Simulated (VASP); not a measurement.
# GaC4 (Im-3m) in VASP: further runs

Runs on GaC4. Level: PBE. Tasks: single point, relaxation of cell and atoms.

All numbers are computed with VASP 6.6.1; they aren't measurements. Logs are shortened: lines on timing, memory, paths and dates and some standing lists are left out, and cuts for length are marked.

## Step 1: The cell of the first run

The structure is cubic, space group Im-3m (No. 229). The conventional cell has a = 5.116 Å, b = 5.116 Å, c = 5.116 Å, α = 90.00°, β = 90.00°, γ = 90.00°. Ga (site symmetry m-3m) has 8 C at 2.22 Å within 2.9 Å. Within 2.9 Å of C (site symmetry -3m) lie 2 Ga at 2.22 Å and 6 C at 2.56 Å.

The cell was generated, and may not be a known phase.

## Step 2: Single point, PBE

File INCAR:

```
SYSTEM = GaC4
ALGO = Normal
EDIFF = 1E-6
ENCUT = 600
GGA = PE
GGA_COMPAT = .False.
ISIF = 2
ISMEAR = 0
LASPH = .True.
LCHARG = .False.
LREAL = .False.
LWAVE = .False.
NBANDS = 22
NELM = 120
PREC = Accurate
SIGMA = 0.1
```

File KPOINTS:

```
k-points
0
Gamma
  6 6 6
  0 0 0
```

File POSCAR:

```
GaC4
1.0
   -2.5580369300      2.5580369300      2.5580369300
    2.5580369300     -2.5580369300      2.5580369300
    2.5580369300      2.5580369300     -2.5580369300
Ga C
1 4
Direct
    0.0000000000      0.0000000000      0.0000000000
    0.5000000000      0.5000000000      0.5000000000
    0.5000000000      0.0000000000      0.0000000000
    0.0000000000      0.0000000000      0.5000000000
    0.0000000000      0.5000000000      0.0000000000
```

Potentials or basis: VASP PAW PBE potentials, release 64 (Ga_d, C).

Launch:

```sh
> cat potpaw_PBE.64/Ga_d/POTCAR potpaw_PBE.64/C/POTCAR > POTCAR
> mpirun -np 1 vasp_std > vasp.out
```

OUTCAR:

```text
SYSTEM = GaC4
   EDIFF = 1E-6
   ENCUT = 600
   GGA = PE
   ISIF = 2
   ISMEAR = 0
   LASPH = .True.
   LREAL = .False.
   NELM = 120
   PREC = Accurate

 ion  position               nearest neighbor table
   1  0.000  0.000  0.000-   2 2.22   3 2.22   4 2.22   5 2.22   4 2.22   5 2.22   3 2.22   2 2.22

   2  0.500  0.500  0.500-   1 2.22   1 2.22
   3  0.500  0.000  0.000-   1 2.22   1 2.22
   4  0.000  0.000  0.500-   1 2.22   1 2.22
   5  0.000  0.500  0.000-   1 2.22   1 2.22

  LATTYP: Found a body centered cubic cell.
 ALAT       =     5.1160738600

  Lattice vectors:

 A1 = (  -2.5580369300,   2.5580369300,   2.5580369300)
 A2 = (   2.5580369300,  -2.5580369300,   2.5580369300)
 A3 = (   2.5580369300,   2.5580369300,  -2.5580369300)

Analysis of symmetry for initial positions (statically):
=====================================================================
 Subroutine PRICEL returns:
 Original cell was already a primitive cell.

 Routine SETGRP: Setting up the symmetry group for a
 body centered cubic supercell.

 Subroutine GETGRP returns: Found 48 space group operations
 (whereof 48 operations were pure point group operations)
 out of a pool of 48 trial point group operations.

The static configuration has the point symmetry O_h .

Analysis of symmetry for dynamics (positions and initial velocities):
=====================================================================
 Subroutine PRICEL returns:
 Original cell was already a primitive cell.

 Routine SETGRP: Setting up the symmetry group for a
 body centered cubic supercell.

 Subroutine GETGRP returns: Found 48 space group operations
 (whereof 48 operations were pure point group operations)
 out of a pool of 48 trial point group operations.

The dynamic configuration has the point symmetry O_h .

 Subroutine INISYM returns: Found 48 space group operations
 (whereof 48 operations are pure point group operations),
 and found     1 'primitive' translations

----------------------------------------------------------------------------------------

                                     Primitive cell

  volume of cell :      66.9546

  direct lattice vectors                    reciprocal lattice vectors
    -2.558036930  2.558036930  2.558036930     0.000000000  0.195462385  0.195462385
[... 82 lines left out ...]
   NELM   =    120;   NELMIN=  2; NELMDL= -5     # of ELM steps
   EDIFF  = 0.1E-05   stopping-criterion for ELM
   LREAL  =      F    real-space projection
   EDIFFG = 0.1E-04   stopping-criterion for IOM
   NSW    =      0    number of steps for IOM
   IBRION =     -1    ionic relax: 0-MD 1-quasi-New 2-CG
   NFREE  =      0    steps in history (QN), initial steepest desc. (CG)
   ISIF   =      2    stress and relaxation
   ISYM   =      2    0-nonsym 1-usesym 2-fastsym
   POTIM  = 0.5000    time-step for ionic-motion
   TEBEG  =    0.0;   TEEND  =   0.0 temperature during run
   PSTRESS=    0.0 pullay stress
   NELECT =      29.0000    total number of electrons
   NUPDOWN=      -1.0000    fix difference up-down
   EMIN   =  10.00;   EMAX   =-10.00  energy-range for DOS
   EFERMI =   0.00;   METHOD = LEGACY
   ISMEAR =     0;   SIGMA  =   0.10  broadening in eV -4-tet -1-fermi 0-gaus
   EFERMI_NEDOS =   21; number of points for ismear=-14 and -15
   IALGO  =     38    algorithm
   IMIX   =      4    mixing-type and parameters
     AMIX     =   0.40;   BMIX     =  1.00
     AMIX_MAG =   1.60;   BMIX_MAG =  1.00
  volume/ion in A,a.u.               =      13.39        90.37
  Fermi-wavevector in a.u.,A,eV,Ry     =   1.238646  2.340702 20.874670  1.534245
  Thomas-Fermi vector in A             =   2.373163
   LORBIT       =      0    0 simple, 1 ext, 2 COOP (PROOUT), +10 PAW based schemes
   GGA     = PE    functional components
   LHFCALC =     F    Hartree Fock is set to
   AEXX    =    0.0000 exact exchange contribution
   IVDW    =     0    specifies the selected vdW correction
   LEPSILON=     F    determine dielectric tensor
   LRPA    =     F    only Hartree local field effects (RPA)
 non-spin polarized calculation
 Gauss-broadening in eV      SIGMA  =   0.10
  energy-cutoff  :      600.00
  volume of cell :       66.95
 maximum number of plane-waves:      2254
   NGX = 17   NGY = 17   NGZ = 17

 number of electron      28.9999999 magnetization

 Free energy of the ion-electron system (eV)
  ---------------------------------------------------
  ext. energy  EPLUGINS =         0.00000000
  ---------------------------------------------------
  free energy    TOTEN  =       -21.46188941 eV

  energy without entropy =      -21.44306025  energy(sigma->0) =      -21.45247483

 E-fermi :   2.4265     XC(G=0): -10.1940

 val. band max:        2.3429277123   @ k =   0.3333   0.0000   0.0000
 cond. band min:       2.4548797107   @ k =   0.3333   0.1667   0.0000
 fundamental gap:      0.1119519984
 Fermi energy:         2.4265274054

 k-point     1 :       0.0000    0.0000    0.0000
  band No.  band energies     occupation
      1     -11.9029      2.00000
      2     -11.9029      2.00000
      3     -11.9029      2.00000
      4     -11.6970      2.00000
      5     -11.6970      2.00000
      6     -10.7717      2.00000
[... 389 lines left out ...]
     21       6.3862      0.00000
     22      10.4222      0.00000

------------------------ aborting loop because EDIFF is reached ----------------------------------------

  FORCE on cell =-STRESS in cart. coord.  units (eV):
  Direction    XX          YY          ZZ          XY          YZ          ZX
  --------------------------------------------------------------------------------------
  -------------------------------------------------------------------------------------
  Total       -8.0166950     -8.0166950     -8.0166950     -0.0000000      0.0000000     -0.0000000
  in kB     -191.8339738   -191.8339738   -191.8339738     -0.0000000      0.0000000     -0.0000000
  external PRESSURE =    -191.8339738 kB  Pullay stress =       0.0000000 kB

 VOLUME and BASIS-vectors are now :
 -----------------------------------------------------------------------------
  energy-cutoff  :      600.00
  volume of cell :       66.95
      direct lattice vectors                 reciprocal lattice vectors
    -2.558036930  2.558036930  2.558036930     0.000000000  0.195462385  0.195462385
     2.558036930 -2.558036930  2.558036930     0.195462385  0.000000000  0.195462385
     2.558036930  2.558036930 -2.558036930     0.195462385  0.195462385  0.000000000

 POSITION                                       TOTAL-FORCE (eV/Angst)
 -----------------------------------------------------------------------------------
      0.00000      0.00000      0.00000         0.000000      0.000000     -0.000000
      1.27902      1.27902      1.27902         0.000000     -0.000000     -0.000000
     -1.27902      1.27902      1.27902        -0.000000      0.000000     -0.000000
      1.27902      1.27902     -1.27902         0.000000      0.000000      0.000000
      1.27902     -1.27902      1.27902        -0.000000     -0.000000      0.000000
 -----------------------------------------------------------------------------------
    total drift:                               -0.000000     -0.000000      0.000000

  FREE ENERGIE OF THE ION-ELECTRON SYSTEM (eV)
  ---------------------------------------------------
  free  energy   TOTEN  =       -21.4618894077 eV

  energy  without entropy=      -21.4430602547  energy(sigma->0) =      -21.45247483
```

OSZICAR:

```text
N       E                     dE             d eps       ncg     rms          rms(c)
DAV:   1     0.200150868452E+03    0.20015E+03   -0.14821E+04   790   0.183E+03
DAV:   2     0.346391143910E+01   -0.19669E+03   -0.18656E+03   800   0.451E+02
DAV:   3    -0.205225415198E+02   -0.23986E+02   -0.22755E+02   890   0.108E+02
DAV:   4    -0.215677178027E+02   -0.10452E+01   -0.10292E+01   806   0.235E+01
DAV:   5    -0.216014360782E+02   -0.33718E-01   -0.33690E-01   852   0.373E+00    0.299E+00
DAV:   6    -0.214920245718E+02    0.10941E+00   -0.15119E-01   970   0.995E+00    0.175E+00
DAV:   7    -0.214620144001E+02    0.30010E-01   -0.88643E-02  1122   0.380E+00    0.344E-01
DAV:   8    -0.214615754808E+02    0.43892E-03   -0.15112E-02   940   0.189E+00    0.902E-02
DAV:   9    -0.214618080631E+02   -0.23258E-03   -0.11921E-03   998   0.526E-01    0.437E-02
DAV:  10    -0.214618938728E+02   -0.85810E-04   -0.30803E-04   838   0.197E-01    0.152E-02
DAV:  11    -0.214618893672E+02    0.45057E-05   -0.25732E-05   874   0.473E-02    0.322E-03
DAV:  12    -0.214618894077E+02   -0.40526E-07   -0.53077E-06   874   0.242E-02
   1 F= -.21461889E+02 E0= -.21452475E+02  d E =-.188292E-01
```

stdout:

```text
POSCAR found type information on POSCAR GaC
 POSCAR found :  2 types and       5 ions
 scaLAPACK will be used
 LDA part: xc-table for (Slater+PW92), standard interpolation
 POSCAR, INCAR and KPOINTS ok, starting setup
 FFT: planning ... GRIDC
 FFT: planning ... GRID_SOFT
 FFT: planning ... GRID
 WAVECAR not read
 entering main loop
```

It took 28 s on 1 thread of Intel Xeon 8481C, shared host; peak memory 0.21 GiB.

Results:

```
Free energy            : -21.4619 eV
Pressure               : -19.2 GPa
Band gap on the k mesh : zero (an odd number of electrons rules out a gap without spin polarisation)
```

Caveat: the cell stands under tension; an odd number of electrons without spin polarisation forces a metal; a magnetic or distorted state may lie lower.

## Step 3: Relaxation of cell and atoms, PBE

File INCAR:

```
SYSTEM = GaC4
ALGO = Normal
EDIFF = 1E-7
EDIFFG = -0.04
ENCUT = 600
GGA = PE
GGA_COMPAT = .False.
IBRION = 2
ISIF = 3
ISMEAR = 0
LASPH = .True.
LCHARG = .False.
LREAL = .False.
LWAVE = .False.
NELM = 120
NELMIN = 4
NSW = 90
PREC = Accurate
SIGMA = 0.1
```

KPOINTS is that of step 2.

POSCAR is that of step 2.

Potentials or basis: VASP PAW PBE potentials, release 64 (Ga_d, C).

Launch:

```sh
> cat potpaw_PBE.64/Ga_d/POTCAR potpaw_PBE.64/C/POTCAR > POTCAR
> mpirun -np 1 vasp_std > vasp.out
```

It took 88 s on 1 thread of Intel Xeon 8481C, shared host; peak memory 0.22 GiB.

The run converged. Its results:

```
Free energy                           : -22.5466 eV
Relaxed volume                        : 10.45 Å³/atom
Relaxed cell                          : a = 4.079 Å, b = 4.079 Å, c = 4.079 Å, α = 109.47°, β = 109.47°, γ = 109.47°
Space group after relaxing (to 0.1 Å) : Im-3m (No. 229)
Energy gained by relaxing             : 216.9 meV/atom
Ionic steps                           : 3
Pressure after relaxing               : 0.0 GPa
Band gap on the k mesh                : zero (an odd number of electrons rules out a gap without spin polarisation)
```

Step by step:
| step | energy change (eV) | largest force (eV/Å) | pressure (GPa) | volume (Å³) |
| --- | --- | --- | --- | --- |
| 1 | 0.0000 | 0.0000 | -19.18 | 66.95 |
| 2 | -1.0837 | 0.0000 | -0.87 | 52.59 |
| 3 | -1.0847 | 0.0000 | -0.03 | 52.25 |

Final structure:
```xyz
5
Lattice="-2.3550 2.3550 2.3550 2.3550 -2.3550 2.3550 2.3550 2.3550 -2.3550" Properties=species:S:1:pos:R:3 pbc="T T T"
Ga    0.0000    0.0000    0.0000
C     1.1775    1.1775    1.1775
C    -1.1775    1.1775    1.1775
C     1.1775    1.1775   -1.1775
C     1.1775   -1.1775    1.1775
```

Levels at points of the mesh, in eV from the Fermi level:
```
           k point  band 11  band 12  band 13  band 14  band 15  band 16  band 17  band 18
(0.00, 0.00, 0.00)    -5.50    -5.50    -2.83    -2.83    -2.83     2.39     3.24     3.24
(0.50, 0.00, 0.00)    -4.70    -1.49    -0.74    -0.33     0.18     0.72     0.85     1.46
(0.50, 0.50, 0.50)    -5.31    -3.84    -1.06    -1.06    -1.06     4.38     4.38     4.38
```

Caveat: the volume moved by over 15 % at a fixed basis, so the end points are rough; an odd number of electrons without spin polarisation forces a metal; a magnetic or distorted state may lie lower.

The gap in the log of VASP goes by the Fermi energy; the results here count the filled bands.